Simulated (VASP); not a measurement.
# La (Fm-3m) in VASP: further runs

The runs below take La through electric field gradients, with LDA, PBEsol.

All numbers are computed with VASP 6.6.1; they aren't measurements. Logs are shortened: lines on timing, memory, paths and dates and some standing lists are left out, and cuts for length are marked.

### Step 1. The cell of the first run

It takes space group Fm-3m (No. 225, cubic). The conventional cell has a = 5.282 Å, b = 5.282 Å, c = 5.282 Å, α = 90.00°, β = 90.00°, γ = 90.00°. Within 4.9 Å of La (site symmetry m-3m) lie 12 La at 3.74 Å.

This isn't the form of La at room conditions, which is double hcp.

### Step 2. Electric field gradients, LDA

Input file INCAR:

```
SYSTEM = La
ALGO = Normal
EDIFF = 1E-8
ENCUT = 520
ISIF = 2
ISMEAR = -1
LASPH = .TRUE.
LCHARG = .FALSE.
LEFG = .TRUE.
LREAL = .FALSE.
LWAVE = .FALSE.
NBANDS = 12
NELM = 80
PREC = Accurate
SIGMA = 0.08
```

Input file KPOINTS:

```
k-points
0
G
  13 13 13
  0 0 0
```

Input file POSCAR:

```
La
1.0
    0.0000000000      2.6410547414      2.6410547414
    2.6410547414      0.0000000000      2.6410547414
    2.6410547414      2.6410547414      0.0000000000
La
1
Direct
    0.0000000000      0.0000000000      0.0000000000
```

Potentials or basis: VASP PAW LDA potentials, release 64 (La).

Run with:

```sh
> cat potpaw_LDA.64/La/POTCAR > POTCAR
> mpirun -np 1 vasp_std > vasp.out
```

OUTCAR:

```text
SYSTEM = La
   EDIFF = 1E-8
   ENCUT = 520
   ISIF = 2
   ISMEAR = -1
   LASPH = .TRUE.
   LREAL = .FALSE.
   NELM = 80
   PREC = Accurate

 ion  position               nearest neighbor table
   1  0.000  0.000  0.000-

  LATTYP: Found a face centered cubic cell.
 ALAT       =     5.2821094828

  Lattice vectors:

 A1 = (   0.0000000000,   2.6410547414,   2.6410547414)
 A2 = (   2.6410547414,   0.0000000000,   2.6410547414)
 A3 = (   2.6410547414,   2.6410547414,   0.0000000000)

Analysis of symmetry for initial positions (statically):
=====================================================================
 Subroutine PRICEL returns:
 Original cell was already a primitive cell.

 Routine SETGRP: Setting up the symmetry group for a
 face centered cubic supercell.

 Subroutine GETGRP returns: Found 48 space group operations
 (whereof 48 operations were pure point group operations)
 out of a pool of 48 trial point group operations.

The static configuration has the point symmetry O_h .

Analysis of symmetry for dynamics (positions and initial velocities):
=====================================================================
 Subroutine PRICEL returns:
 Original cell was already a primitive cell.

 Routine SETGRP: Setting up the symmetry group for a
 face centered cubic supercell.

 Subroutine GETGRP returns: Found 48 space group operations
 (whereof 48 operations were pure point group operations)
 out of a pool of 48 trial point group operations.

The dynamic configuration has the point symmetry O_h .

 Subroutine INISYM returns: Found 48 space group operations
 (whereof 48 operations are pure point group operations),
 and found     1 'primitive' translations

----------------------------------------------------------------------------------------

                                     Primitive cell

  volume of cell :      36.8436

  direct lattice vectors                    reciprocal lattice vectors
     0.000000000  2.641054741  2.641054741    -0.189318302  0.189318302  0.189318302
     2.641054741  0.000000000  2.641054741     0.189318302 -0.189318302  0.189318302
     2.641054741  2.641054741  0.000000000     0.189318302  0.189318302 -0.189318302

  length of vectors
     3.735015434  3.735015434  3.735015434     0.327908918  0.327908918  0.327908918

  position of ions in fractional coordinates (direct lattice)
     0.000000000  0.000000000  0.000000000

  ion indices of the primitive-cell ions
   primitive index   ion index
                 1           1

----------------------------------------------------------------------------------------

 KPOINTS: k-points

Automatic generation of k-mesh.
 Grid dimensions read from file:
 generate k-points for:   13   13   13

 Generating k-lattice:

  Cartesian coordinates                     Fractional coordinates (reciprocal lattice)
    -0.014562946  0.014562946  0.014562946     0.076923077  0.000000000  0.000000000
     0.014562946 -0.014562946  0.014562946     0.000000000  0.076923077  0.000000000
     0.014562946  0.014562946 -0.014562946     0.000000000  0.000000000  0.076923077

  Length of vectors
     0.025223763  0.025223763  0.025223763

  Shift w.r.t. Gamma in fractional coordinates (k-lattice)
     0.000000000  0.000000000  0.000000000

 Subroutine IBZKPT returns following result:
 ===========================================

 Found     84 irreducible k-points:

 Following reciprocal coordinates:
            Coordinates               Weight
  0.000000  0.000000  0.000000      1.000000
  0.076923  0.000000  0.000000      8.000000
  0.153846  0.000000  0.000000      8.000000
  0.230769  0.000000  0.000000      8.000000
  0.307692  0.000000  0.000000      8.000000
  0.384615  0.000000  0.000000      8.000000
[... 16 lines left out ...]
  0.384615  0.153846  0.000000     24.000000
  0.461538  0.153846  0.000000     24.000000
 [... further k-points ...]
   k-points           NKPTS =     84   k-points in BZ     NKDIM =     84   number of bands    NBANDS=     12
   number of dos      NEDOS =    301   number of ions     NIONS =      1
   total plane-waves  NPLWV =  21952
   dimension x,y,z NGX =    28 NGY =   28 NGZ =   28
   dimension x,y,z NGXF=    56 NGYF=   56 NGZF=   56
   ions per type =               1
   NGX,Y,Z   is equivalent  to a cutoff of  12.46, 12.46, 12.46 a.u.
   NGXF,Y,Z  is equivalent  to a cutoff of  24.93, 24.93, 24.93 a.u.
 SYSTEM =  La
   PREC   = accura    normal or accurate (medium, high low for compatibility)
   ISTART =      0    job   : 0-new  1-cont  2-samecut
   ICHARG =      2    charge: 1-file 2-atom 10-const
   ISPIN  =      1    spin polarized calculation?
   LNONCOLLINEAR =      F non collinear calculations
   LSORBIT =      F    spin-orbit coupling
   LASPH  =      T    aspherical Exc in radial PAW
   ENCUT  =  520.0 eV  38.22 Ry    6.18 a.u.   6.94  6.94  6.94*2*pi/ulx,y,z
   NELM   =     80;   NELMIN=  2; NELMDL= -5     # of ELM steps
   EDIFF  = 0.1E-07   stopping-criterion for ELM
   LREAL  =      F    real-space projection
   EDIFFG = 0.1E-06   stopping-criterion for IOM
   NSW    =      0    number of steps for IOM
   IBRION =     -1    ionic relax: 0-MD 1-quasi-New 2-CG
   NFREE  =      0    steps in history (QN), initial steepest desc. (CG)
   ISIF   =      2    stress and relaxation
   ISYM   =      2    0-nonsym 1-usesym 2-fastsym
   POTIM  = 0.5000    time-step for ionic-motion
   TEBEG  =    0.0;   TEEND  =   0.0 temperature during run
   PSTRESS=    0.0 pullay stress
   NELECT =      11.0000    total number of electrons
   NUPDOWN=      -1.0000    fix difference up-down
   EMIN   =  10.00;   EMAX   =-10.00  energy-range for DOS
   EFERMI =   0.00;   METHOD = LEGACY
   ISMEAR =    -1;   SIGMA  =   0.08  broadening in eV -4-tet -1-fermi 0-gaus
   EFERMI_NEDOS =   21; number of points for ismear=-14 and -15
   IALGO  =     38    algorithm
   IMIX   =      4    mixing-type and parameters
     AMIX     =   0.40;   BMIX     =  1.00
     AMIX_MAG =   1.60;   BMIX_MAG =  1.00
  volume/ion in A,a.u.               =      36.84       248.63
  Fermi-wavevector in a.u.,A,eV,Ry     =   1.094170  2.067682 16.289018  1.197209
  Thomas-Fermi vector in A             =   2.230470
   LORBIT       =      0    0 simple, 1 ext, 2 COOP (PROOUT), +10 PAW based schemes
   GGA     = CA    functional components
   LHFCALC =     F    Hartree Fock is set to
   AEXX    =    0.0000 exact exchange contribution
   IVDW    =     0    specifies the selected vdW correction
   LEPSILON=     F    determine dielectric tensor
   LRPA    =     F    only Hartree local field effects (RPA)
 non-spin polarized calculation
  energy-cutoff  :      520.00
  volume of cell :       36.84
 maximum number of plane-waves:      1010
   NGX = 13   NGY = 13   NGZ = 13

 number of electron      10.9999999 magnetization

 Free energy of the ion-electron system (eV)
  ---------------------------------------------------
  ext. energy  EPLUGINS =         0.00000000
  ---------------------------------------------------
  free energy    TOTEN  =        -5.54661955 eV

  energy without entropy =       -5.50615702  energy(sigma->0) =       -5.52638829

 E-fermi :   7.7343     XC(G=0):  -9.7948

 val. band max:        7.7206000078   @ k =  -0.4615   0.2308   0.0000
 cond. band min:       7.7514562755   @ k =  -0.3077   0.2308   0.0769
 fundamental gap:      0.0308562677
 Fermi energy:         7.7342610763

 k-point     1 :       0.0000    0.0000    0.0000
  band No.  band energies     occupation
      1     -24.9971      2.00000
      2      -7.9639      2.00000
      3      -7.9639      2.00000
      4      -7.9639      2.00000
      5       4.5375      2.00000
      6       8.8935      0.00000
      7       9.2192      0.00000
      8       9.2192      0.00000
      9       9.2192      0.00000
     10       9.3664      0.00000
     11       9.3664      0.00000
     12       9.3664      0.00000

 k-point     2 :       0.0769    0.0000    0.0000
  band No.  band energies     occupation
      1     -24.9857      2.00000
      2      -8.0581      2.00000
      3      -7.9748      2.00000
      4      -7.9748      2.00000
      5       4.7185      2.00000
      6       8.6192      0.00003
      7       9.2214      0.00000
      8       9.2214      0.00000
      9       9.3134      0.00000
     10       9.3742      0.00000
     11       9.3742      0.00000
     12       9.4702      0.00000

 k-point     3 :       0.1538    0.0000    0.0000
  band No.  band energies     occupation
      1     -24.9539      2.00000
      2      -8.3100      2.00000
      3      -8.0048      2.00000
      4      -8.0048      2.00000
      5       5.1943      2.00000
      6       8.2825      0.00211
      7       9.2170      0.00000
      8       9.2170      0.00000
      9       9.2601      0.00000
     10       9.3876      0.00000
     11       9.3876      0.00000
     12       9.7057      0.00000
[... 286 lines left out ...]
 k-point    23 :       0.3846    0.1538    0.0000
  band No.  band energies     occupation
      1     -24.8193      2.00000
      2      -9.0511      2.00000
      3      -8.2497      2.00000
      4      -8.2170      2.00000
      5       6.5197      2.00000
      6       7.9930      0.07583
      7       8.4040      0.00046
      8       9.3098      0.00000
      9       9.4518      0.00000
     10       9.4644      0.00000
     11       9.5461      0.00000
     12       9.7701      0.00000

 k-point    24 :       0.4615    0.1538    0.0000
  band No.  band energies     occupation
      1     -24.7870      2.00000
      2      -9.2332      2.00000
      3      -8.3210      2.00000
      4      -8.2270      2.00000
      5       6.5303      2.00000
      6       8.0061      0.06470
      7       8.8041      0.00000
      8       9.2694      0.00000
      9       9.4296      0.00000
     10       9.4552      0.00000
     11       9.6001      0.00000
     12       9.7945      0.00000

 [... further k-points ...]

------------------------ aborting loop because EDIFF is reached ----------------------------------------

  FORCE on cell =-STRESS in cart. coord.  units (eV):
  Direction    XX          YY          ZZ          XY          YZ          ZX
  --------------------------------------------------------------------------------------
  -------------------------------------------------------------------------------------
  Total       -0.8092465     -0.8092465     -0.8092465      0.0000000      0.0000000     -0.0000000
  in kB      -35.1908057    -35.1908057    -35.1908057      0.0000000      0.0000000     -0.0000000
  external PRESSURE =     -35.1908057 kB  Pullay stress =       0.0000000 kB

 VOLUME and BASIS-vectors are now :
 -----------------------------------------------------------------------------
  energy-cutoff  :      520.00
  volume of cell :       36.84
      direct lattice vectors                 reciprocal lattice vectors
     0.000000000  2.641054741  2.641054741    -0.189318302  0.189318302  0.189318302
     2.641054741  0.000000000  2.641054741     0.189318302 -0.189318302  0.189318302
     2.641054741  2.641054741  0.000000000     0.189318302  0.189318302 -0.189318302

 POSITION                                       TOTAL-FORCE (eV/Angst)
 -----------------------------------------------------------------------------------
      0.00000      0.00000      0.00000         0.000000      0.000000      0.000000
 -----------------------------------------------------------------------------------
    total drift:                                0.000000      0.000000      0.000000

  FREE ENERGIE OF THE ION-ELECTRON SYSTEM (eV)
  ---------------------------------------------------
  free  energy   TOTEN  =        -5.5466195492 eV

  energy  without entropy=       -5.5061570226  energy(sigma->0) =       -5.52638829

 Electric field gradients (V/A^2)
---------------------------------------------------------------------
 ion       V_xx      V_yy      V_zz      V_xy      V_xz      V_yz
---------------------------------------------------------------------
   1      -0.000    -0.000     0.000     0.000     0.000     0.000
---------------------------------------------------------------------

 Electric field gradients after diagonalization (V/A^2)
 (convention: |V_zz| > |V_xx| > |V_yy|)
----------------------------------------------------------------------
 ion       V_xx      V_yy      V_zz     asymmetry (V_yy - V_xx)/ V_zz
----------------------------------------------------------------------
   1      -0.000    -0.000     0.000       0.000
----------------------------------------------------------------------

           NMR quadrupolar parameters

 Cq : quadrupolar parameter    Cq=e*Q*V_zz/h
 eta: asymmetry parameters     (V_yy - V_xx)/ V_zz
 Q  : nuclear electric quadrupole moment in mb (millibarn)
----------------------------------------------------------------------
 ion       Cq(MHz)       eta       Q (mb)
----------------------------------------------------------------------
   1       0.000       0.000       1.000
----------------------------------------------------------------------
```

Wall time 31 s (1 thread of Intel Xeon Platinum 8124M at 3.00GHz (Skylake/Cascade Lake), shared host); peak memory 0.18 GiB.

Results:

| Quantity | Value |
| --- | --- |
| Free energy | -5.5466 eV |
| Pressure | -3.5 GPa |
| Band gap on the k mesh | zero (an odd number of electrons rules out a gap without spin polarisation) |
| Largest electric field gradient by atom | under 0.05 V/Å² on every atom |

Caveat: the cell stands under tension; spin-orbit coupling is left out, which moves the levels of the heavy elements.

### Step 3. Electric field gradients, PBEsol

Input file INCAR:

```
PREC = Accurate ; ENCUT = 520
EDIFF = 1E-8 ; ISMEAR = -1
SIGMA = 0.08 ; LREAL = False
LASPH = True ; NELM = 100
ALGO = Normal ; ISIF = 2
LWAVE = False ; LCHARG = False
GGA = PS ; LEFG = True
NBANDS = 12
```

Input file KPOINTS:

```
regular mesh
0
Gamma
  13 13 13
```

POSCAR is that of step 2.

Potentials or basis: VASP PAW PBE potentials, release 64 (La).

Run with:

```sh
> cat potpaw_PBE.64/La/POTCAR > POTCAR
> mpirun -np 1 vasp_std > vasp.out
```

OUTCAR:

```text
PREC = Accurate
   ENCUT = 520
   EDIFF = 1E-8
   ISMEAR = -1
   LREAL = False
   LASPH = True
   NELM = 100
   ISIF = 2
   GGA = PS

 ion  position               nearest neighbor table
   1  0.000  0.000  0.000-

  LATTYP: Found a face centered cubic cell.
 ALAT       =     5.2821094828

  Lattice vectors:

 A1 = (   0.0000000000,   2.6410547414,   2.6410547414)
 A2 = (   2.6410547414,   0.0000000000,   2.6410547414)
[... 565 lines left out ...]
    total drift:                                0.000000      0.000000      0.000000

  FREE ENERGIE OF THE ION-ELECTRON SYSTEM (eV)
  ---------------------------------------------------
  free  energy   TOTEN  =        -5.3447886871 eV

  energy  without entropy=       -5.3051349324  energy(sigma->0) =       -5.32496181

 Electric field gradients (V/A^2)
---------------------------------------------------------------------
 ion       V_xx      V_yy      V_zz      V_xy      V_xz      V_yz
---------------------------------------------------------------------
   1       0.000     0.000    -0.000     0.000     0.000     0.000
---------------------------------------------------------------------

 Electric field gradients after diagonalization (V/A^2)
 (convention: |V_zz| > |V_xx| > |V_yy|)
----------------------------------------------------------------------
 ion       V_xx      V_yy      V_zz     asymmetry (V_yy - V_xx)/ V_zz
----------------------------------------------------------------------
   1      -0.000    -0.000     0.000       0.000
----------------------------------------------------------------------

           NMR quadrupolar parameters

 Cq : quadrupolar parameter    Cq=e*Q*V_zz/h
 eta: asymmetry parameters     (V_yy - V_xx)/ V_zz
 Q  : nuclear electric quadrupole moment in mb (millibarn)
----------------------------------------------------------------------
 ion       Cq(MHz)       eta       Q (mb)
----------------------------------------------------------------------
   1       0.000       0.000       1.000
----------------------------------------------------------------------
```

OSZICAR:

```text
N       E                     dE             d eps       ncg     rms          rms(c)
DAV:   1     0.947672862747E+02    0.94767E+02   -0.38332E+03  2056   0.117E+03
DAV:   2     0.926786215531E+00   -0.93841E+02   -0.89953E+02  2568   0.181E+02
DAV:   3    -0.507137504382E+01   -0.59982E+01   -0.57436E+01  2816   0.747E+01
DAV:   4    -0.535573829988E+01   -0.28436E+00   -0.28137E+00  3784   0.113E+01
DAV:   5    -0.537094691935E+01   -0.15209E-01   -0.15179E-01  3628   0.235E+00    0.202E+00
DAV:   6    -0.535504561088E+01    0.15901E-01   -0.72540E-03  3688   0.567E-01    0.118E+00
DAV:   7    -0.534481990639E+01    0.10226E-01   -0.68618E-03  3892   0.544E-01    0.660E-02
DAV:   8    -0.534477233636E+01    0.47570E-04   -0.22121E-04  3876   0.109E-01    0.128E-02
DAV:   9    -0.534478466689E+01   -0.12331E-04   -0.12537E-05  4008   0.329E-02    0.679E-03
DAV:  10    -0.534478894302E+01   -0.42761E-05   -0.35259E-06  3360   0.157E-02    0.234E-03
DAV:  11    -0.534478886701E+01    0.76012E-07   -0.27958E-07  3912   0.373E-03    0.169E-03
DAV:  12    -0.534478859838E+01    0.26862E-06   -0.46710E-07  3552   0.503E-03    0.982E-04
DAV:  13    -0.534478871995E+01   -0.12157E-06   -0.26113E-08  3832   0.141E-03    0.392E-04
DAV:  14    -0.534478869473E+01    0.25220E-07   -0.13066E-08  2700   0.918E-04    0.473E-05
DAV:  15    -0.534478868707E+01    0.76608E-08   -0.88404E-10  1976   0.268E-04
   1 F= -.53447887E+01 E0= -.53249618E+01  d E =-.396538E-01
```

stdout:

```text
POSCAR found type information on POSCAR La
 POSCAR found :  1 types and       1 ions
 scaLAPACK will be used
 -----------------------------------------------------------------------------
|                                                                             |
|                                                                             |
|     You enforced a specific xc type in the INCAR file but a different       |
|     I HOPE YOU KNOW WHAT YOU ARE DOING!                                     |
|                                                                             |
 -----------------------------------------------------------------------------

 LDA part: xc-table for (Slater+PW92), standard interpolation
 POSCAR, INCAR and KPOINTS ok, starting setup
 FFT: planning ... GRIDC
 FFT: planning ... GRID_SOFT
 FFT: planning ... GRID
 WAVECAR not read
 entering main loop
ion   1
```

It took 37 s on 1 thread of Intel Xeon Platinum 8124M at 3.00GHz (Skylake/Cascade Lake), shared host; peak memory 0.19 GiB.

What came out:

* Free energy: -5.3448 eV
* Pressure: -2.1 GPa
* Band gap on the k mesh: zero (an odd number of electrons rules out a gap without spin polarisation)
* Largest electric field gradient by atom: under 0.05 V/Å² on every atom

Caveat: the PAW data sets were made with another functional, which shifts forces and pressure a little; spin-orbit coupling is left out, which moves the levels of the heavy elements.

The gap in the log of VASP goes by the Fermi energy; the results here count the filled bands.